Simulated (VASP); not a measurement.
# TiN (Fm-3m) in VASP: notebook

Runs on TiN. Level: PBE. Tasks: single point.

Everything below comes from runs of VASP 6.6.1. Logs are shortened: lines on timing, memory, paths and dates and some standing lists are left out, and cuts for length are marked.

### 1 The cell of the first run

It takes space group Fm-3m (No. 225, cubic). The conventional cell has a = 4.247 Å, b = 4.247 Å, c = 4.247 Å, α = 90.00°, β = 90.00°, γ = 90.00°. Within 2.8 Å of Ti (site symmetry m-3m) lie 6 N at 2.12 Å. N (site symmetry m-3m) has 6 Ti at 2.12 Å within 2.8 Å.

### 2 Single point, PBE, collinear spin (9.57 Å³/atom)

Input file INCAR:

```
ALGO = Normal
EDIFF = 1E-6
ENCUT = 520
GGA = PE
ISIF = 2
ISMEAR = 0
ISPIN = 2
LASPH = True
LCHARG = False
LMAXMIX = 4
LORBIT = 11
LREAL = False
LWAVE = False
MAGMOM = 0.875 0
NBANDS = 20
NELM = 150
NUPDOWN = 0.875
PREC = Accurate
SIGMA = 0.15
```

Input file KPOINTS:

```
k-points
0
Gamma
  20 20 20
```

Input file POSCAR:

```
TiN
1.0
    0.0000000000      2.1233168467      2.1233168467
    2.1233168467      0.0000000000      2.1233168467
    2.1233168467      2.1233168467      0.0000000000
Ti N
1 1
Direct
    0.0000000000      0.0000000000      0.0000000000
    0.5000000000      0.5000000000      0.5000000000
```

Potentials or basis: VASP PAW PBE potentials, release 64 (Ti_sv, N).

Command:

```console
> cat potpaw_PBE.64/Ti_sv/POTCAR potpaw_PBE.64/N/POTCAR > POTCAR
> mpirun -np 1 vasp_std > vasp.out
```

OUTCAR:

```text
EDIFF = 1E-6
   ENCUT = 520
   GGA = PE
   ISIF = 2
   ISMEAR = 0
   ISPIN = 2
   LASPH = True
   LORBIT = 11
   LREAL = False
   NELM = 150
   NUPDOWN = 0.875
   PREC = Accurate

 ion  position               nearest neighbor table
   1  0.000  0.000  0.000-   2 2.12   2 2.12   2 2.12   2 2.12   2 2.12   2 2.12
   2  0.500  0.500  0.500-   1 2.12   1 2.12   1 2.12   1 2.12   1 2.12   1 2.12

  LATTYP: Found a face centered cubic cell.
 ALAT       =     4.2466336934

  Lattice vectors:

 A1 = (   0.0000000000,   2.1233168467,   2.1233168467)
 A2 = (   2.1233168467,   0.0000000000,   2.1233168467)
 A3 = (   2.1233168467,   2.1233168467,   0.0000000000)

Analysis of symmetry for initial positions (statically):
=====================================================================
 Subroutine PRICEL returns:
 Original cell was already a primitive cell.

 Routine SETGRP: Setting up the symmetry group for a
 face centered cubic supercell.

 Subroutine GETGRP returns: Found 48 space group operations
 (whereof 48 operations were pure point group operations)
 out of a pool of 48 trial point group operations.

The static configuration has the point symmetry O_h .

Analysis of symmetry for dynamics (positions and initial velocities):
=====================================================================
 Subroutine PRICEL returns:
 Original cell was already a primitive cell.

 Routine SETGRP: Setting up the symmetry group for a
 face centered cubic supercell.

 Subroutine GETGRP returns: Found 48 space group operations
 (whereof 48 operations were pure point group operations)
 out of a pool of 48 trial point group operations.

The dynamic configuration has the point symmetry O_h .

Analysis of structural, dynamic, and magnetic symmetry:
=====================================================================
 Subroutine PRICEL returns:
 Original cell was already a primitive cell.

 Routine SETGRP: Setting up the symmetry group for a
 face centered cubic supercell.

 Subroutine GETGRP returns: Found 48 space group operations
 (whereof 48 operations were pure point group operations)
 out of a pool of 48 trial point group operations.

The overall configuration has the point symmetry O_h .

 Subroutine INISYM returns: Found 48 space group operations
 (whereof 48 operations are pure point group operations),
 and found     1 'primitive' translations

----------------------------------------------------------------------------------------

                                     Primitive cell
[... 107 lines left out ...]
   EFERMI_NEDOS =   21; number of points for ismear=-14 and -15
   IALGO  =     38    algorithm
   IMIX   =      4    mixing-type and parameters
     AMIX     =   0.40;   BMIX     =  1.00
     AMIX_MAG =   1.60;   BMIX_MAG =  1.00
  volume/ion in A,a.u.               =       9.57        64.60
  Fermi-wavevector in a.u.,A,eV,Ry     =   1.573499  2.973481 33.686631  2.475898
  Thomas-Fermi vector in A             =   2.674774
   LORBIT       =     11    0 simple, 1 ext, 2 COOP (PROOUT), +10 PAW based schemes
   GGA     = PE    functional components
   LHFCALC =     F    Hartree Fock is set to
   AEXX    =    0.0000 exact exchange contribution
   IVDW    =     0    specifies the selected vdW correction
   LEPSILON=     F    determine dielectric tensor
   LRPA    =     F    only Hartree local field effects (RPA)
 spin polarized calculation
 Gauss-broadening in eV      SIGMA  =   0.15
  energy-cutoff  :      520.00
  volume of cell :       19.15
 maximum number of plane-waves:       532
   NGX = 11   NGY = 11   NGZ = 11

 number of electron      17.0000002 magnetization       0.8750001

 Free energy of the ion-electron system (eV)
  ---------------------------------------------------
  ext. energy  EPLUGINS =         0.00000000
  ---------------------------------------------------
  free energy    TOTEN  =       -19.30261477 eV

  energy without entropy =      -19.29376461  energy(sigma->0) =      -19.29818969

 E-fermi :  10.0804     XC(G=0): -12.9717

 val. band max:       11.9659622214   @ k =   0.1500   0.1500   0.0000
 cond. band min:      10.1498679092   @ k =   0.3500   0.2500   0.0000
 fundamental gap:     -1.8160943122
 Fermi energy:        11.9701610959

 spin component 1

 k-point     1 :       0.0000    0.0000    0.0000
  band No.  band energies     occupation
      1     -46.6314      1.00000
      2     -22.6247      1.00000
      3     -22.6247      1.00000
      4     -22.6247      1.00000
      5      -5.7578      1.00000
      6       9.3292      1.00000
[... 541 lines left out ...]
     19      34.7732      0.00000
     20      36.6199      0.00000

 [... further k-points ...]

 spin component 2

 k-point     1 :       0.0000    0.0000    0.0000
  band No.  band energies     occupation
      1     -45.9819      1.00000
      2     -21.9712      1.00000
      3     -21.9712      1.00000
      4     -21.9712      1.00000
      5      -5.5632      1.00000
      6       9.4357      1.00000
[... 541 lines left out ...]
     19      35.1912      0.00000
     20      37.0350      0.00000

 [... further k-points ...]
[... 5 lines left out ...]
  --------------------------------------------------------------------------------------
  -------------------------------------------------------------------------------------
  Total        0.7858500      0.7858500      0.7858500     -0.0000000     -0.0000000     -0.0000000
  in kB       65.7621266     65.7621266     65.7621266     -0.0000000     -0.0000000     -0.0000000
  external PRESSURE =      65.7621266 kB  Pullay stress =       0.0000000 kB

 VOLUME and BASIS-vectors are now :
 -----------------------------------------------------------------------------
  energy-cutoff  :      520.00
  volume of cell :       19.15
      direct lattice vectors                 reciprocal lattice vectors
     0.000000000  2.123316847  2.123316847    -0.235480635  0.235480635  0.235480635
     2.123316847  0.000000000  2.123316847     0.235480635 -0.235480635  0.235480635
     2.123316847  2.123316847  0.000000000     0.235480635  0.235480635 -0.235480635

 POSITION                                       TOTAL-FORCE (eV/Angst)
 -----------------------------------------------------------------------------------
      0.00000      0.00000      0.00000         0.000000      0.000000      0.000000
      2.12332      2.12332      2.12332         0.000000      0.000000      0.000000
 -----------------------------------------------------------------------------------
    total drift:                                0.000000     -0.000000     -0.000000

  FREE ENERGIE OF THE ION-ELECTRON SYSTEM (eV)
  ---------------------------------------------------
  free  energy   TOTEN  =       -19.3026147704 eV

  energy  without entropy=      -19.2937646146  energy(sigma->0) =      -19.29818969

 total charge

# of ion       s       p       d       tot
------------------------------------------
    1        2.183   6.226   1.981  10.389
    2        1.247   2.511   0.000   3.758
--------------------------------------------------
tot          3.430   8.736   1.981  14.148

 magnetization (x)

# of ion       s       p       d       tot
------------------------------------------
    1        0.006   0.005   0.656   0.667
    2       -0.000   0.041   0.000   0.040
--------------------------------------------------
tot          0.005   0.046   0.656   0.708
```

OSZICAR:

```text
N       E                     dE             d eps       ncg     rms          rms(c)
DAV:   1     0.143045135717E+03    0.14305E+03   -0.76240E+03 20692   0.101E+03
DAV:   2    -0.155363345941E+02   -0.15858E+03   -0.14694E+03 21012   0.301E+02
DAV:   3    -0.240777687143E+02   -0.85414E+01   -0.84114E+01 25220   0.720E+01
DAV:   4    -0.242590709946E+02   -0.18130E+00   -0.18106E+00 23684   0.981E+00
DAV:   5    -0.242621211103E+02   -0.30501E-02   -0.30500E-02 23856   0.116E+00    0.182E+01
DAV:   6    -0.196474612906E+02    0.46147E+01   -0.81221E+00 29428   0.420E+01    0.746E+00
DAV:   7    -0.193353598040E+02    0.31210E+00   -0.12973E+00 24560   0.132E+01    0.511E+00
DAV:   8    -0.193958863618E+02   -0.60527E-01   -0.46002E-01 29060   0.890E+00    0.357E+00
DAV:   9    -0.193052889258E+02    0.90597E-01   -0.12159E-01 24624   0.496E+00    0.873E-01
DAV:  10    -0.193036951671E+02    0.15938E-02   -0.88863E-03 24872   0.863E-01    0.535E-01
DAV:  11    -0.193028192743E+02    0.87589E-03   -0.14993E-03 24232   0.481E-01    0.143E-01
DAV:  12    -0.193026229505E+02    0.19632E-03   -0.49476E-04 29744   0.255E-01    0.521E-02
DAV:  13    -0.193026145545E+02    0.83961E-05   -0.71972E-05 23084   0.941E-02    0.279E-02
DAV:  14    -0.193026147704E+02   -0.21590E-06   -0.99490E-06 25264   0.207E-02
   1 F= -.19302615E+02 E0= -.19298190E+02  d E =-.885016E-02  mag=     0.8750
```

stdout:

```text
POSCAR found type information on POSCAR TiN
 POSCAR found :  2 types and       2 ions
 scaLAPACK will be used
 LDA part: xc-table for (Slater+PW92), standard interpolation
 POSCAR, INCAR and KPOINTS ok, starting setup
 FFT: planning ... GRIDC
 FFT: planning ... GRID_SOFT
 FFT: planning ... GRID
 WAVECAR not read
 entering main loop
```

It took 3.9 min on 1 thread of Oxide Virtual Turin-like, shared host; peak memory 0.23 GiB.

What came out:

* Free energy: -19.3026 eV
* Pressure: 6.6 GPa
* Net moment: 0.88 μB per cell
* Site moments: Ti +0.67; N +0.04 μB
* Valence electrons inside the program's atomic spheres: Ti 10.39; N 3.76

Caveat: the cell stands under pressure; the total moment is fixed, so each spin has its own Fermi level and the state may be an excited one.

### 3 Single point, PBE, collinear spin (9.57 Å³/atom)

Input file INCAR:

```
ALGO = Normal ; EDIFF = 1E-6
ENCUT = 520 ; GGA = PE
ISIF = 2 ; ISMEAR = 0
ISPIN = 2 ; LASPH = True
LCHARG = False ; LMAXMIX = 4
LORBIT = 11 ; LREAL = False
LWAVE = False ; MAGMOM = 0.125 0
NBANDS = 20 ; NELM = 150
NUPDOWN = 0.125 ; PREC = Accurate
SIGMA = 0.15
```

KPOINTS is that of step 2.

POSCAR is that of step 2.

Potentials or basis: VASP PAW PBE potentials, release 64 (Ti_sv, N).

Command:

```console
> cat potpaw_PBE.64/Ti_sv/POTCAR potpaw_PBE.64/N/POTCAR > POTCAR
> mpirun -np 1 vasp_std > vasp.out
```

Wall time 5.7 min (1 thread of Oxide Virtual Turin-like, shared host); peak memory 0.23 GiB.

Results (log left out):

```yaml
Free_energy: -19.6354 eV
Pressure: 0.7 GPa
Net_moment: 0.12 μB per cell
Site_moments: Ti +0.10; N +0.01 μB
Valence_electrons_inside_the_program's_atomic_spheres: Ti 10.38; N 3.75
```

Caveat: the total moment is fixed, so each spin has its own Fermi level and the state may be an excited one.

### 4 Single point, PBE, collinear spin (9.57 Å³/atom)

Input file INCAR:

```
PREC     = Accurate       # precision mode
ENCUT    = 520            # plane-wave cutoff, eV
EDIFF    = 1E-6           # SCF threshold, eV
ISMEAR   = 0              # smearing method
SIGMA    = 0.15           # smearing width, eV
LREAL    = False          # projectors in reciprocal space
LASPH    = True           # aspherical terms in the spheres
NELM     = 150            # most SCF steps
ALGO     = Normal         # electronic algorithm
ISIF     = 2              # what is computed and relaxed
LWAVE    = False          # write WAVECAR
LCHARG   = False          # write CHGCAR
ISPIN    = 2              # spin polarisation
MAGMOM   = 0.375 0        # initial moments
LORBIT   = 11             # projections on sites
NUPDOWN  = 0.375          # fixed moment
LMAXMIX  = 4              # l up to which the mixer works
GGA      = PE             # functional
NBANDS   = 20             # bands
```

Input file KPOINTS:

```
regular mesh
0
Gamma
  20 20 20
```

POSCAR is that of step 3.

Command:

```console
> cat potpaw_PBE.64/Ti_sv/POTCAR potpaw_PBE.64/N/POTCAR > POTCAR
> mpirun -np 1 vasp_std > vasp.out
```

It took 5.6 min on 1 thread of Oxide Virtual Turin-like, shared host; peak memory 0.23 GiB.

The run converged. Its results:

* Free energy: -19.5867 eV
* Pressure: 1.6 GPa
* Net moment: 0.38 μB per cell
* Site moments: Ti +0.29; N +0.01 μB
* Valence electrons inside the program's atomic spheres: Ti 10.38; N 3.75

Caveat: the total moment is fixed, so each spin has its own Fermi level and the state may be an excited one.

### 5 The runs side by side

```tsv
fixed moment (μB)	pressure (GPa)	moment (μB)
0.875	6.6	0.88
0.125	0.7	0.12
0.375	1.6	0.38
```

Alike in all rows: task single point; level PBE; potentials or basis VASP PAW PBE potentials, release 64 (Ti_sv, N); spin collinear; cell as given; k mesh 20 × 20 × 20; cutoff (eV) 520; smearing gaussian 0.15 eV.

Caveats: the total moment is fixed, so each spin has its own Fermi level and the state may be an excited one; the cell stands under pressure (at least some runs).

Absolute energies hang on the potentials; compare differences alone.
